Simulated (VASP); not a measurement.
Ni: single point with r2SCAN

The system is Ni.

```
CELL_PARAMETERS angstrom
0.00000 2.50720 2.50720
2.50720 0.00000 2.50720
2.50720 2.50720 0.00000
ATOMIC_POSITIONS crystal
Ni 0.12500 0.12500 0.12500
Ni 0.87500 0.87500 0.87500
```

This isn't the form of Ni at room conditions, which is fcc.

* Program: VASP 6.6.1
* Task: single point
* Functional: r2SCAN
* Potentials or basis: VASP PAW PBE potentials, release 64 (Ni)
* Cutoff: 660 eV
* k mesh: 6 × 6 × 6
* Occupations: fermi-dirac, width 0.1 eV
* Spin: no spin polarisation

```json
{"Pressure": "0.1 GPa", "Band gap on the k mesh": "zero (bands 10 and 11 overlap by 0.28 eV)"}
```

Levels at points of the mesh, in eV from the Fermi level:
| k point | band 6 | band 7 | band 8 | band 9 | band 10 | band 11 | band 12 | band 13 | band 14 | band 15 |
| --- | --- | --- | --- | --- | --- | --- | --- | --- | --- | --- |
| (0.00, 0.00, 0.00) | -2.80 | -1.15 | -1.15 | -1.15 | -0.12 | -0.12 | 12.79 | 12.79 | 12.79 | 13.29 |
| (0.50, 0.00, 0.00) | -2.72 | -1.41 | -0.84 | -0.84 | -0.24 | -0.24 | 1.03 | 9.36 | 9.36 | 13.18 |
| (0.50, 0.50, 0.00) | -2.17 | -1.43 | -1.43 | -0.09 | -0.09 | 1.52 | 1.52 | 4.89 | 4.89 | 10.23 |

Wall time 100 s on 1 thread of Intel Xeon 8259CL, on a shared host, peak memory 0.17 GiB.

Caveat: the k points lie up to 0.36 Å⁻¹ apart; the PAW data sets were made with another functional, which shifts forces and pressure a little; the run has no spin polarisation. Spin polarisation is off, so any magnetic state and its effect on volume and gap are missing.
